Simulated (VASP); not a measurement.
# LiH (Pm-3m) in VASP: further runs

Runs on LiH. Level: PBE. Tasks: single point.

Everything below comes from runs of VASP 6.6.1. Logs are shortened: lines on timing, memory, paths and dates and some standing lists are left out, and cuts for length are marked.

## 1. The cell of the first run

Symmetry: Pm-3m, No. 221, cubic system. Conventional cell: a = 2.764 Å, b = 2.764 Å, c = 2.764 Å, α = 90.00°, β = 90.00°, γ = 90.00°. Li (site symmetry m-3m) has 8 H at 2.39 Å and 6 Li at 2.76 Å within 3.2 Å. H (site symmetry m-3m) has 8 Li at 2.39 Å and 6 H at 2.76 Å within 3.2 Å.

## 2. Single point, PBE (Cs replaced by Li, lengths x 0.747, strained)

INCAR

```
SYSTEM = LiH
ALGO = Normal
EDIFF = 1E-6
ENCUT = 750
GGA = PE
GGA_COMPAT = .FALSE.
ISIF = 2
ISMEAR = 0
LASPH = .TRUE.
LCHARG = .TRUE.
LELF = .TRUE.
LREAL = .FALSE.
LVHAR = .TRUE.
LWAVE = .FALSE.
NBANDS = 9
NELM = 120
PREC = Accurate
SIGMA = 0.1
```

KPOINTS

```
k-points
0
G
  6 6 6
  0 0 0
```

POSCAR

```
LiH
1.0
    2.7636204458      0.0000000000      0.0000000000
    0.0000000000      2.7636204458      0.0000000000
    0.0000000000      0.0000000000      2.7636204458
Li H
1 1
Direct
    0.0000000000      0.0000000000      0.0000000000
    0.5000000000      0.5000000000      0.5000000000
```

Potentials or basis: VASP PAW PBE potentials, release 64 (Li_sv, H).

Launch:

```
cat potpaw_PBE.64/Li_sv/POTCAR potpaw_PBE.64/H/POTCAR > POTCAR
mpirun -np 1 vasp_std > vasp.out
```

OUTCAR:

```text
SYSTEM = LiH
   EDIFF = 1E-6
   ENCUT = 750
   GGA = PE
   ISIF = 2
   ISMEAR = 0
   LASPH = .TRUE.
   LREAL = .FALSE.
   NELM = 120
   PREC = Accurate

 ion  position               nearest neighbor table
   1  0.000  0.000  0.000-
   2  0.500  0.500  0.500-

  LATTYP: Found a simple cubic cell.
 ALAT       =     2.7636204458

  Lattice vectors:

 A1 = (   2.7636204458,   0.0000000000,   0.0000000000)
 A2 = (   0.0000000000,   2.7636204458,   0.0000000000)
 A3 = (   0.0000000000,   0.0000000000,   2.7636204458)

Analysis of symmetry for initial positions (statically):
=====================================================================
 Subroutine PRICEL returns:
 Original cell was already a primitive cell.

 Routine SETGRP: Setting up the symmetry group for a
 simple cubic supercell.

 Subroutine GETGRP returns: Found 48 space group operations
 (whereof 48 operations were pure point group operations)
 out of a pool of 48 trial point group operations.

The static configuration has the point symmetry O_h .

Analysis of symmetry for dynamics (positions and initial velocities):
=====================================================================
 Subroutine PRICEL returns:
 Original cell was already a primitive cell.

 Routine SETGRP: Setting up the symmetry group for a
 simple cubic supercell.

 Subroutine GETGRP returns: Found 48 space group operations
 (whereof 48 operations were pure point group operations)
 out of a pool of 48 trial point group operations.

The dynamic configuration has the point symmetry O_h .

 Subroutine INISYM returns: Found 48 space group operations
 (whereof 48 operations are pure point group operations),
 and found     1 'primitive' translations

----------------------------------------------------------------------------------------

                                     Primitive cell

  volume of cell :      21.1074

  direct lattice vectors                    reciprocal lattice vectors
     2.763620446  0.000000000  0.000000000     0.361844189  0.000000000  0.000000000
     0.000000000  2.763620446  0.000000000     0.000000000  0.361844189  0.000000000
     0.000000000  0.000000000  2.763620446     0.000000000  0.000000000  0.361844189

  length of vectors
     2.763620446  2.763620446  2.763620446     0.361844189  0.361844189  0.361844189

  position of ions in fractional coordinates (direct lattice)
[... 78 lines left out ...]
   IBRION =     -1    ionic relax: 0-MD 1-quasi-New 2-CG
   NFREE  =      0    steps in history (QN), initial steepest desc. (CG)
   ISIF   =      2    stress and relaxation
   ISYM   =      2    0-nonsym 1-usesym 2-fastsym
   POTIM  = 0.5000    time-step for ionic-motion
   TEBEG  =    0.0;   TEEND  =   0.0 temperature during run
   PSTRESS=    0.0 pullay stress
   NELECT =       4.0000    total number of electrons
   NUPDOWN=      -1.0000    fix difference up-down
   EMIN   =  10.00;   EMAX   =-10.00  energy-range for DOS
   EFERMI =   0.00;   METHOD = LEGACY
   ISMEAR =     0;   SIGMA  =   0.10  broadening in eV -4-tet -1-fermi 0-gaus
   EFERMI_NEDOS =   21; number of points for ismear=-14 and -15
   IALGO  =     38    algorithm
   IMIX   =      4    mixing-type and parameters
     AMIX     =   0.40;   BMIX     =  1.00
     AMIX_MAG =   1.60;   BMIX_MAG =  1.00
  volume/ion in A,a.u.               =      10.55        71.22
  Fermi-wavevector in a.u.,A,eV,Ry     =   0.940336  1.776978 12.030706  0.884232
  Thomas-Fermi vector in A             =   2.067738
   LORBIT       =      0    0 simple, 1 ext, 2 COOP (PROOUT), +10 PAW based schemes
   GGA     = PE    functional components
   LHFCALC =     F    Hartree Fock is set to
   AEXX    =    0.0000 exact exchange contribution
   IVDW    =     0    specifies the selected vdW correction
   LEPSILON=     F    determine dielectric tensor
   LRPA    =     F    only Hartree local field effects (RPA)
 non-spin polarized calculation
 Gauss-broadening in eV      SIGMA  =   0.10
  energy-cutoff  :      750.00
  volume of cell :       21.11
 maximum number of plane-waves:      1021
 NGX is ok and might be reduce to    28
   NGX = 13   NGY = 13   NGZ = 13

 number of electron       4.0000004 magnetization

 Free energy of the ion-electron system (eV)
  ---------------------------------------------------
  ext. energy  EPLUGINS =         0.00000000
  ---------------------------------------------------
  free energy    TOTEN  =        -5.52110759 eV

  energy without entropy =       -5.52110759  energy(sigma->0) =       -5.52110759

 E-fermi :   2.0039     XC(G=0):  -7.7372

 val. band max:        1.6103560205   @ k =   0.5000   0.5000   0.5000
 cond. band min:       2.4212944414   @ k =   0.5000   0.0000   0.0000
 fundamental gap:      0.8109384208
 Fermi energy:         2.0039275499

 k-point     1 :       0.0000    0.0000    0.0000
  band No.  band energies     occupation
      1     -46.1544      2.00000
      2      -5.3898      2.00000
      3      11.2268      0.00000
      4      12.0358      0.00000
      5      12.0358      0.00000
      6      12.0358      0.00000
      7      14.8611      0.00000
      8      14.8611      0.00000
      9      28.0362      0.00000
[... 217 lines left out ...]
 k-point    20 :       0.5000    0.5000    0.5000
  band No.  band energies     occupation
      1     -46.1030      2.00000
      2       1.6104      2.00000
      3       7.5027      0.00000
      4       7.5027      0.00000
      5       7.5027      0.00000
      6       9.6881      0.00000
      7       9.6881      0.00000
      8       9.6881      0.00000
      9      18.1746      0.00000

------------------------ aborting loop because EDIFF is reached ----------------------------------------

  FORCE on cell =-STRESS in cart. coord.  units (eV):
  Direction    XX          YY          ZZ          XY          YZ          ZX
  --------------------------------------------------------------------------------------
  -------------------------------------------------------------------------------------
  Total       -0.8427608     -0.8427608     -0.8427608     -0.0000000     -0.0000000      0.0000000
  in kB      -63.9704954    -63.9704954    -63.9704954     -0.0000000     -0.0000000      0.0000000
  external PRESSURE =     -63.9704954 kB  Pullay stress =       0.0000000 kB

 VOLUME and BASIS-vectors are now :
 -----------------------------------------------------------------------------
  energy-cutoff  :      750.00
  volume of cell :       21.11
      direct lattice vectors                 reciprocal lattice vectors
     2.763620446  0.000000000  0.000000000     0.361844189  0.000000000  0.000000000
     0.000000000  2.763620446  0.000000000     0.000000000  0.361844189  0.000000000
     0.000000000  0.000000000  2.763620446     0.000000000  0.000000000  0.361844189

 POSITION                                       TOTAL-FORCE (eV/Angst)
 -----------------------------------------------------------------------------------
      0.00000      0.00000      0.00000         0.000000      0.000000      0.000000
      1.38181      1.38181      1.38181         0.000000      0.000000      0.000000
 -----------------------------------------------------------------------------------
    total drift:                               -0.000000      0.000000      0.000000

  FREE ENERGIE OF THE ION-ELECTRON SYSTEM (eV)
  ---------------------------------------------------
  free  energy   TOTEN  =        -5.5211075891 eV

  energy  without entropy=       -5.5211075890  energy(sigma->0) =       -5.52110759
```

stdout:

```text
POSCAR found type information on POSCAR LiH
 POSCAR found :  2 types and       2 ions
 scaLAPACK will be used
 LDA part: xc-table for (Slater+PW92), standard interpolation
 POSCAR, INCAR and KPOINTS ok, starting setup
 FFT: planning ... GRIDC
 FFT: planning ... GRID_SOFT
 FFT: planning ... GRID
 WAVECAR not read
 entering main loop
```

It took 8.6 s on 1 thread of Intel Xeon Platinum 8259CL at 2.50GHz (Skylake/Cascade Lake), shared host; peak memory 0.14 GiB.

What came out:

```yaml
Free_energy: -5.5211 eV
Pressure: -6.4 GPa
Band_gap_on_the_k_mesh: 0.81 eV (least direct gap 3.97 eV)
```

Levels at points of the mesh, in eV from the valence-band top:
```csv
k point,band 1,band 2,band 3,band 4,band 5,band 6,band 7
"(0.00, 0.00, 0.00)",-47.76,-7.00,9.62,10.43,10.43,10.43,13.25
"(0.50, 0.00, 0.00)",-47.75,-4.94,0.81,9.39,13.79,13.79,17.07
"(0.50, 0.50, 0.00)",-47.73,-1.96,2.01,2.01,7.38,16.27,17.41
"(0.50, 0.50, 0.50)",-47.71,0.00,5.89,5.89,5.89,8.08,8.08
```

Caveat: the cell differs from its parent crystal (Cs replaced by Li, lengths x 0.747, strained); the cell stands under tension. A k mesh can miss the band edges.

## 3. Single point, PBE (Cs replaced by Li, lengths x 0.747, strained)

INCAR

```
  ALGO = Normal
  EDIFF = 1E-6
  ENCUT = 750
  GGA = PE
  GGA_COMPAT = F
  ISIF = 2
  ISMEAR = 0
  LASPH = T
  LCHARG = T
  LELF = T
  LREAL = F
  LVHAR = T
  LWAVE = F
  NBANDS = 9
  NELM = 120
  PREC = Accurate
  SIGMA = 0.02
```

KPOINTS

```
k-points
0
Gamma
  10 10 10
```

POSCAR is that of step 2.

Potentials or basis: VASP PAW PBE potentials, release 64 (Li_sv, H).

Launch:

```
cat potpaw_PBE.64/Li_sv/POTCAR potpaw_PBE.64/H/POTCAR > POTCAR
mpirun -np 1 vasp_std > vasp.out
```

Wall time 17 s (1 thread of Intel Xeon Platinum 8259CL at 2.50GHz (Skylake/Cascade Lake), shared host); peak memory 0.15 GiB.

It converged, with:

| Item | Value |
| --- | --- |
| Free energy | -5.5265 eV |
| Pressure | -6.5 GPa |
| Band gap on the k mesh | 0.82 eV (least direct gap 3.98 eV) |

Levels at points of the mesh, in eV from the valence-band top:
```
           k point  band 1  band 2  band 3  band 4  band 5  band 6  band 7
(0.00, 0.00, 0.00)  -47.74   -6.99    9.62   10.44   10.44   10.44   13.26
(0.50, 0.00, 0.00)  -47.73   -4.93    0.82    9.40   13.80   13.80   17.08
(0.50, 0.50, 0.00)  -47.71   -1.96    2.02    2.02    7.39   16.29   17.41
(0.50, 0.50, 0.50)  -47.69    0.00    5.90    5.90    5.90    8.09    8.09
```

Caveat: the cell differs from its parent crystal (Cs replaced by Li, lengths x 0.747, strained); the cell stands under tension. A k mesh can miss the band edges.
